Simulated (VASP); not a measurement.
# Se (P1) in VASP: single point with PBE

Aim: the single point of Se with PBE.

All numbers are computed with VASP 6.6.1; they aren't measurements. Logs are shortened: lines on timing, memory, paths and dates and some standing lists are left out, and cuts for length are marked.

### Step 1. The cell of the first run

The typed cell holds 28 atoms: a = 9.468 Å, b = 9.847 Å, c = 9.184 Å, α = 90.00°, β = 90.00°, γ = 90.00°.

### Step 2. Single point, PBE

Contents of INCAR:

```
SYSTEM = Se
PREC = Accurate ; ENCUT = 500
EDIFF = 1E-6 ; ISMEAR = -1
SIGMA = 0.026 ; LREAL = .FALSE.
LASPH = .TRUE. ; NELM = 120
ALGO = Normal ; ISIF = 2
LWAVE = .FALSE. ; LCHARG = .FALSE.
GGA = PE ; NBANDS = 104
NELECT = 169.0 ; GGA_COMPAT = .FALSE.
```

Contents of KPOINTS:

```
Automatic mesh
0
G
  1 1 1
  0 0 0
```

Contents of POSCAR:

```
Se
1.0
    9.4682210000      0.0000000000      0.0000000000
    0.0000000000      9.8469500000      0.0000000000
    0.0000000000      0.0000000000      9.1841750000
Se
28
Direct
    0.4819530000      0.4169490000      0.8384800000
    0.8653010000      0.7931010000      0.1192810000
    0.2970120000      0.7314880000      0.8215530000
    0.2338110000      0.2588900000      0.3741490000
    0.8171490000      0.4058390000      0.0242110000
    0.3042530000      0.9728280000      0.1293830000
    0.4915200000      0.4545370000      0.5835600000
    0.9330570000      0.0588560000      0.6769920000
    0.5356930000      0.7636500000      0.8871810000
    0.6369580000      0.0858500000      0.9047880000
    0.0344670000      0.2880660000      0.0053650000
    0.7128790000      0.6800690000      0.2799340000
    0.6511550000      0.0982530000      0.1633390000
    0.4128790000      0.1868980000      0.8658700000
    0.9422780000      0.2945560000      0.6197500000
    0.3497870000      0.7800420000      0.2787870000
    0.3508010000      0.4088000000      0.2181700000
    0.2013440000      0.6035050000      0.2017070000
    0.0276600000      0.7045820000      0.5317480000
    0.1121790000      0.3820520000      0.7789150000
    0.6011530000      0.2496320000      0.5014790000
    0.8779050000      0.6801650000      0.7375270000
    0.8758170000      0.0086630000      0.2237850000
    0.8237080000      0.4626090000      0.2719210000
    0.1637490000      0.9084170000      0.9251280000
    0.6538390000      0.7566300000      0.6633390000
    0.0677650000      0.9397040000      0.5057600000
    0.3980990000      0.1104180000      0.4770400000
```

Potentials or basis: VASP PAW PBE potentials, release 64 (Se).

The run is started by

```console
$ cat potpaw_PBE.64/Se/POTCAR > POTCAR
$ mpirun -np 1 vasp_gam > vasp.out
```

OUTCAR:

```text
SYSTEM = Se
   PREC = Accurate
   ENCUT = 500
   EDIFF = 1E-6
   ISMEAR = -1
   LREAL = .FALSE.
   LASPH = .TRUE.
   NELM = 120
   ISIF = 2
   GGA = PE
   NELECT = 169.0

 ion  position               nearest neighbor table
   1  0.482  0.417  0.838-  14 2.37   7 2.37
   2  0.865  0.793  0.119-  23 2.33  12 2.34
   3  0.297  0.731  0.822-  25 2.35   9 2.36
   4  0.234  0.259  0.374-  28 2.33  17 2.34
   5  0.817  0.406  0.024-  24 2.34  11 2.37
   6  0.304  0.973  0.129-  16 2.38  25 2.39
[... 20 lines left out ...]
  27  0.068  0.940  0.506-   8 2.34  19 2.36
  28  0.398  0.110  0.477-   4 2.33  21 2.37

  LATTYP: Found a simple orthorhombic cell.
 ALAT       =     9.1841750000
 B/A-ratio  =     1.0309277643
 C/A-ratio  =     1.0721648923

  Lattice vectors:

 A1 = (   0.0000000000,   0.0000000000,   9.1841750000)
 A2 = (   9.4682210000,   0.0000000000,   0.0000000000)
 A3 = (   0.0000000000,   9.8469500000,   0.0000000000)

Analysis of symmetry for initial positions (statically):
=====================================================================
 Subroutine PRICEL returns:
 Original cell was already a primitive cell.

 Routine SETGRP: Setting up the symmetry group for a
 simple orthorhombic supercell.

 Subroutine GETGRP returns: Found  1 space group operations
 (whereof  1 operations were pure point group operations)
 out of a pool of  8 trial point group operations.

The static configuration has the point symmetry C_1 .

Analysis of symmetry for dynamics (positions and initial velocities):
=====================================================================
 Subroutine PRICEL returns:
 Original cell was already a primitive cell.

 Routine SETGRP: Setting up the symmetry group for a
 simple orthorhombic supercell.

 Subroutine GETGRP returns: Found  1 space group operations
 (whereof  1 operations were pure point group operations)
 out of a pool of  8 trial point group operations.

The dynamic configuration has the point symmetry C_1 .

 Subroutine INISYM returns: Found  1 space group operations
 (whereof  1 operations are pure point group operations),
 and found     1 'primitive' translations

----------------------------------------------------------------------------------------

                                     Primitive cell

  volume of cell :     856.2691

  direct lattice vectors                    reciprocal lattice vectors
     9.468221000  0.000000000  0.000000000     0.105616462  0.000000000  0.000000000
     0.000000000  9.846950000  0.000000000     0.000000000  0.101554288  0.000000000
     0.000000000  0.000000000  9.184175000     0.000000000  0.000000000  0.108882943

  length of vectors
     9.468221000  9.846950000  9.184175000     0.105616462  0.101554288  0.108882943

  position of ions in fractional coordinates (direct lattice)
     0.481953000  0.416949000  0.838480000
     0.865301000  0.793101000  0.119281000
     0.297012000  0.731488000  0.821553000
     0.233811000  0.258890000  0.374149000
     0.817149000  0.405839000  0.024211000
     0.304253000  0.972828000  0.129383000
[... 20 lines left out ...]
     0.067765000  0.939704000  0.505760000
     0.398099000  0.110418000  0.477040000

  ion indices of the primitive-cell ions
   primitive index   ion index
                 1           1
                 2           2
                 3           3
                 4           4
                 5           5
                 6           6
[... 20 lines left out ...]
                27          27
                28          28

----------------------------------------------------------------------------------------

 KPOINTS: Automatic mesh

Automatic generation of k-mesh.
 Grid dimensions read from file:
 generate k-points for:    1    1    1

 Generating k-lattice:

  Cartesian coordinates                     Fractional coordinates (reciprocal lattice)
     0.105616462  0.000000000  0.000000000     1.000000000  0.000000000  0.000000000
     0.000000000  0.101554288  0.000000000     0.000000000  1.000000000  0.000000000
     0.000000000  0.000000000  0.108882943     0.000000000  0.000000000  1.000000000

  Length of vectors
     0.105616462  0.101554288  0.108882943

  Shift w.r.t. Gamma in fractional coordinates (k-lattice)
     0.000000000  0.000000000  0.000000000

 Subroutine IBZKPT returns following result:
 ===========================================

 Found      1 irreducible k-points:

 Following reciprocal coordinates:
            Coordinates               Weight
  0.000000  0.000000  0.000000      1.000000
   k-points           NKPTS =      1   k-points in BZ     NKDIM =      1   number of bands    NBANDS=    104
   number of dos      NEDOS =    301   number of ions     NIONS =     28
   total plane-waves  NPLWV = 352800
   dimension x,y,z NGX =    70 NGY =   72 NGZ =   70
   dimension x,y,z NGXF=   140 NGYF=  144 NGZF=  140
   ions per type =              28
   NGX,Y,Z   is equivalent  to a cutoff of  12.29, 12.16, 12.67 a.u.
   NGXF,Y,Z  is equivalent  to a cutoff of  24.58, 24.31, 25.34 a.u.
 SYSTEM =  Se
   PREC   = accura    normal or accurate (medium, high low for compatibility)
   ISTART =      0    job   : 0-new  1-cont  2-samecut
   ICHARG =      2    charge: 1-file 2-atom 10-const
   ISPIN  =      1    spin polarized calculation?
   LNONCOLLINEAR =      F non collinear calculations
   LSORBIT =      F    spin-orbit coupling
   LASPH  =      T    aspherical Exc in radial PAW
   ENCUT  =  500.0 eV  36.75 Ry    6.06 a.u.  17.26 17.95 16.74*2*pi/ulx,y,z
   NELM   =    120;   NELMIN=  2; NELMDL= -5     # of ELM steps
   EDIFF  = 0.1E-05   stopping-criterion for ELM
   LREAL  =      F    real-space projection
   EDIFFG = 0.1E-04   stopping-criterion for IOM
   NSW    =      0    number of steps for IOM
   IBRION =     -1    ionic relax: 0-MD 1-quasi-New 2-CG
   NFREE  =      0    steps in history (QN), initial steepest desc. (CG)
   ISIF   =      2    stress and relaxation
   ISYM   =      2    0-nonsym 1-usesym 2-fastsym
   POTIM  = 0.5000    time-step for ionic-motion
   TEBEG  =    0.0;   TEEND  =   0.0 temperature during run
   PSTRESS=    0.0 pullay stress
   NELECT =     169.0000    total number of electrons
   NUPDOWN=      -1.0000    fix difference up-down
   EMIN   =  10.00;   EMAX   =-10.00  energy-range for DOS
   EFERMI =   0.00;   METHOD = LEGACY
   ISMEAR =    -1;   SIGMA  =   0.03  broadening in eV -4-tet -1-fermi 0-gaus
   EFERMI_NEDOS =   21; number of points for ismear=-14 and -15
   IALGO  =     38    algorithm
   IMIX   =      4    mixing-type and parameters
     AMIX     =   0.40;   BMIX     =  1.00
     AMIX_MAG =   1.60;   BMIX_MAG =  1.00
  volume/ion in A,a.u.               =      30.58       206.37
  Fermi-wavevector in a.u.,A,eV,Ry     =   0.953163  1.801216 12.361150  0.908519
  Thomas-Fermi vector in A             =   2.081792
   LORBIT       =      0    0 simple, 1 ext, 2 COOP (PROOUT), +10 PAW based schemes
   GGA     = PE    functional components
   LHFCALC =     F    Hartree Fock is set to
   AEXX    =    0.0000 exact exchange contribution
   IVDW    =     0    specifies the selected vdW correction
   LEPSILON=     F    determine dielectric tensor
   LRPA    =     F    only Hartree local field effects (RPA)
 non-spin polarized calculation
  energy-cutoff  :      500.00
  volume of cell :      856.27
 maximum number of plane-waves:     10857
 NGX is ok and might be reduce to    70

 number of electron     169.0000002 magnetization

 Free energy of the ion-electron system (eV)
  ---------------------------------------------------
  ext. energy  EPLUGINS =         0.00000000
  ---------------------------------------------------
  free energy    TOTEN  =       -90.02174174 eV

  energy without entropy =      -89.96202300  energy(sigma->0) =      -89.99188237

 E-fermi :   2.7085     XC(G=0):  -8.2779

 val. band max:        2.2329196355   @ k =   0.0000   0.0000   0.0000
 cond. band min:       2.7305374936   @ k =   0.0000   0.0000   0.0000
 fundamental gap:      0.4976178580
 Fermi energy:         2.7084507291

 k-point     1 :       0.0000    0.0000    0.0000
  band No.  band energies     occupation
      1     -13.9963      2.00000
      2     -13.7095      2.00000
      3     -13.6098      2.00000
      4     -13.5748      2.00000
      5     -13.3894      2.00000
      6     -13.2804      2.00000
[... 88 lines left out ...]
     95       3.7930      0.00000
     96       3.8555      0.00000
 [bands above 96 left out]

------------------------ aborting loop because EDIFF is reached ----------------------------------------

  FORCE on cell =-STRESS in cart. coord.  units (eV):
  Direction    XX          YY          ZZ          XY          YZ          ZX
  --------------------------------------------------------------------------------------
  -------------------------------------------------------------------------------------
  Total       19.8979204     21.2074188     23.3879376      3.5721844      2.3342934     -2.0431834
  in kB       37.2312830     39.6815041     43.7615040      6.6839652      4.3677296     -3.8230297
  external PRESSURE =      40.2247637 kB  Pullay stress =       0.0000000 kB

 VOLUME and BASIS-vectors are now :
 -----------------------------------------------------------------------------
  energy-cutoff  :      500.00
  volume of cell :      856.27
      direct lattice vectors                 reciprocal lattice vectors
     9.468221000  0.000000000  0.000000000     0.105616462  0.000000000  0.000000000
     0.000000000  9.846950000  0.000000000     0.000000000  0.101554288  0.000000000
     0.000000000  0.000000000  9.184175000     0.000000000  0.000000000  0.108882943

 POSITION                                       TOTAL-FORCE (eV/Angst)
 -----------------------------------------------------------------------------------
      4.56324      4.10568      7.70075         0.037495      0.183447      0.645979
      8.19286      7.80963      1.09550         0.664348      0.046621     -0.435485
      2.81218      7.20293      7.54529         0.295448     -1.034460     -0.493176
      2.21377      2.54928      3.43625        -1.162755      0.103283      0.602688
      7.73695      3.99628      0.22236        -0.370034     -0.159033     -0.263823
      2.88073      9.57939      1.18828        -0.554675      0.650967     -0.860821
[... 20 lines left out ...]
      0.64161      9.25322      4.64499         1.520327      0.263226     -1.207746
      3.76929      1.08728      4.38122         0.043678     -0.962629     -0.142603
 -----------------------------------------------------------------------------------
    total drift:                                0.000225     -0.000419     -0.000354

  FREE ENERGIE OF THE ION-ELECTRON SYSTEM (eV)
  ---------------------------------------------------
  free  energy   TOTEN  =       -90.0217417408 eV

  energy  without entropy=      -89.9620229988  energy(sigma->0) =      -89.99188237
```

It took 3.5 min on 1 thread of Intel Xeon 8481C, shared host; peak memory 0.64 GiB.

What came out:

- Free energy: -90.0217 eV
- Largest force: 1.959 eV/Å

Forces in eV/Å, atoms in the order of the input:
```
Se   0.037  0.183  0.646
Se   0.664  0.047 -0.435
Se   0.295 -1.034 -0.493
Se  -1.163  0.103  0.603
Se  -0.370 -0.159 -0.264
Se  -0.555  0.651 -0.861
Se   0.090 -0.471 -0.372
Se  -0.972  0.661  0.880
Se  -0.521 -0.347  0.975
Se   0.552  0.619 -0.414
Se   0.037  0.185 -0.193
Se  -0.577 -0.524  0.172
Se  -0.651 -0.064  0.302
Se  -0.065 -0.204  0.114
Se  -0.582 -0.592 -0.209
Se   0.255 -0.134  0.939
Se   1.187  0.434 -0.992
Se  -0.581 -0.488  0.083
Se  -0.179 -0.478 -0.087
Se   0.815 -0.052  0.288
Se  -0.021  0.557  0.178
Se   0.676 -0.267  0.358
Se   0.196  0.335  0.229
Se   0.118  0.210  0.563
Se   0.230  0.877  0.613
Se  -0.482  0.652 -1.273
Se   1.520  0.263 -1.208
Se   0.044 -0.963 -0.143
```

Caveat: the k points lie up to 0.68 Å⁻¹ apart, too coarse for converged energies and pressures of a metal; the cell carries a net charge on a neutralising background, which shifts energy and pressure; the cell is charged against a uniform background, so pressure and absolute levels hang on convention; an odd number of electrons without spin polarisation forces a metal; a magnetic or distorted state may lie lower.
